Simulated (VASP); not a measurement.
# Al2O3 (R3m) in VASP: notebook, part 2 of 2

VASP 6.6.1. Earlier steps stand in the parts before.

## (3) Single point, LDA

INCAR reads:

```
SYSTEM = Al2O3
  PREC = Accurate
  ENCUT = 600
  EDIFF = 1E-6
  ISMEAR = 0
  SIGMA = 0.05
  LREAL = .FALSE.
  LASPH = .TRUE.
  NELM = 120
  ALGO = Normal
  ISIF = 2
  LWAVE = .FALSE.
  LCHARG = .FALSE.
  NBANDS = 20
  GGA_COMPAT = .FALSE.
```

KPOINTS reads:

```
Automatic mesh
0
G
  12 12 12
  0 0 0
```

POSCAR reads:

```
Al2O3
1.0
    1.3751631253      0.7939508006      6.8689543705
   -1.3751631253      0.7939508006      6.8689543705
    0.0000000000     -1.5879016011      6.8689543705
Al O
2 3
Direct
    0.8070612800      0.8070612800      0.8070612800
    0.3067396100      0.3067396100      0.3067396100
    0.9718274100      0.9718274100      0.9718274100
    0.4178758700      0.4178758700      0.4178758700
    0.1934948100      0.1934948100      0.1934948100
```

Potentials or basis: VASP PAW LDA potentials, release 64 (Al, O).

On the command line:

```console
$ cat potpaw_LDA.64/Al/POTCAR potpaw_LDA.64/O/POTCAR > POTCAR
$ mpirun -np 1 vasp_std > vasp.out
```

OUTCAR:

```text
SYSTEM = Al2O3
   PREC = Accurate
   ENCUT = 600
   EDIFF = 1E-6
   ISMEAR = 0
   LREAL = .FALSE.
   LASPH = .TRUE.
   NELM = 120
   ISIF = 2

 ion  position               nearest neighbor table
   1  0.807  0.807  0.807-   5 1.93   5 1.93   5 1.93   4 1.96   4 1.96   4 1.96
   2  0.307  0.307  0.307-   3 1.59   3 1.59   3 1.59   4 2.29   5 2.33
   3  0.972  0.972  0.972-   2 1.59   2 1.59   2 1.59
   4  0.418  0.418  0.418-   1 1.96   1 1.96   1 1.96   2 2.29
   5  0.193  0.193  0.193-   1 1.93   1 1.93   1 1.93   2 2.33

[... 755 lines left out ...]
  --------------------------------------------------------------------------------------
  -------------------------------------------------------------------------------------
  Total       16.2436797     16.2436797    -16.1980933      0.0000000     -0.0000000      0.0000000
  in kB      578.3694016    578.3694016   -576.7462607      0.0000000     -0.0000000      0.0000000
  external PRESSURE =     193.3308475 kB  Pullay stress =       0.0000000 kB

 VOLUME and BASIS-vectors are now :
 -----------------------------------------------------------------------------
  energy-cutoff  :      600.00
  volume of cell :       45.00
      direct lattice vectors                 reciprocal lattice vectors
     1.375163125  0.793950801  6.868954371     0.363593228  0.209920648  0.048527522
    -1.375163125  0.793950801  6.868954371    -0.363593228  0.209920648  0.048527522
     0.000000000 -1.587901601  6.868954371     0.000000000 -0.419841296  0.048527522

 POSITION                                       TOTAL-FORCE (eV/Angst)
 -----------------------------------------------------------------------------------
      0.00000      0.00000     16.63100         0.000000     -0.000000     -0.509147
      0.00000      0.00000      6.32094         0.000000      0.000000      0.618092
      0.00000      0.00000     20.02631         0.000000     -0.000000     -0.231550
      0.00000      0.00000      8.61111         0.000000      0.000000      0.855840
      0.00000      0.00000      3.98732         0.000000     -0.000000     -0.733235
 -----------------------------------------------------------------------------------
    total drift:                               -0.000000     -0.000000     -0.000050

  FREE ENERGIE OF THE ION-ELECTRON SYSTEM (eV)
  ---------------------------------------------------
  free  energy   TOTEN  =       -38.2782622589 eV

  energy  without entropy=      -38.2782622589  energy(sigma->0) =      -38.27826226
```

OSZICAR:

```text
N       E                     dE             d eps       ncg     rms          rms(c)
DAV:   1     0.921774370736E+02    0.92177E+02   -0.13855E+04  7560   0.126E+03
DAV:   2    -0.384085278717E+02   -0.13059E+03   -0.12739E+03  8708   0.258E+02
DAV:   3    -0.436538572415E+02   -0.52453E+01   -0.52286E+01 10072   0.508E+01
DAV:   4    -0.436815098610E+02   -0.27653E-01   -0.27649E-01  8880   0.408E+00
DAV:   5    -0.436817284942E+02   -0.21863E-03   -0.21863E-03  9580   0.362E-01    0.139E+01
DAV:   6    -0.385675985934E+02    0.51141E+01   -0.14408E+01  8708   0.269E+01    0.552E+00
DAV:   7    -0.383794217209E+02    0.18818E+00   -0.43463E-01  9476   0.460E+00    0.246E+00
DAV:   8    -0.382931625604E+02    0.86259E-01   -0.81276E-02 10092   0.239E+00    0.914E-01
DAV:   9    -0.382784305992E+02    0.14732E-01   -0.31403E-02  9992   0.134E+00    0.227E-01
DAV:  10    -0.382783064681E+02    0.12413E-03   -0.29982E-03  8304   0.385E-01    0.954E-02
DAV:  11    -0.382782645895E+02    0.41879E-04   -0.15461E-04  9740   0.104E-01    0.610E-02
DAV:  12    -0.382782643991E+02    0.19048E-06   -0.36964E-05  9324   0.460E-02    0.122E-02
DAV:  13    -0.382782622103E+02    0.21887E-05   -0.76893E-06  8708   0.235E-02    0.191E-03
DAV:  14    -0.382782622589E+02   -0.48548E-07   -0.57121E-07  4980   0.561E-03
   1 F= -.38278262E+02 E0= -.38278262E+02  d E =-.254244E-21
```

stdout:

```text
POSCAR found type information on POSCAR AlO
 POSCAR found :  2 types and       5 ions
 scaLAPACK will be used
 LDA part: xc-table for (Slater(with rela. corr.)+CA(PZ))
 , standard interpolation
 POSCAR, INCAR and KPOINTS ok, starting setup
 FFT: planning ... GRIDC
 FFT: planning ... GRID_SOFT
 FFT: planning ... GRID
 WAVECAR not read
 entering main loop
```

Wall time 34 min (1 thread of AMD EPYC 7R43 (Zen 3), shared host); peak memory 0.4 GiB.

What came out:

- Free energy: -38.2783 eV
- Pressure: 19.3 GPa
- Largest force: 0.856 eV/Å
- Band gap on the k mesh: 2.93 eV

Forces in eV/Å, atoms in the order of the input:
```
Al   0.000  0.000 -0.509
Al   0.000  0.000  0.618
O    0.000  0.000 -0.232
O    0.000  0.000  0.856
O    0.000  0.000 -0.733
```

Levels at points of the mesh, in eV from the valence-band top:
| k point | band 8 | band 9 | band 10 | band 11 | band 12 | band 13 | band 14 | band 15 | band 16 | band 17 |
| --- | --- | --- | --- | --- | --- | --- | --- | --- | --- | --- |
| (0.00, 0.00, 0.00) | -1.31 | -0.65 | -0.65 | 0.00 | 0.00 | 2.93 | 7.47 | 8.50 | 10.14 | 12.41 |
| (0.50, 0.00, 0.00) | -4.69 | -2.71 | -2.18 | -1.71 | -0.78 | 5.15 | 6.63 | 8.17 | 10.13 | 10.29 |
| (0.50, 0.50, 0.00) | -4.99 | -2.82 | -2.04 | -1.69 | -0.81 | 5.13 | 6.19 | 8.82 | 10.07 | 10.29 |
| (0.50, 0.50, 0.50) | -2.72 | -0.65 | -0.65 | 0.00 | 0.00 | 4.02 | 6.20 | 8.98 | 10.58 | 12.39 |

Caveat: the cell stands under pressure.
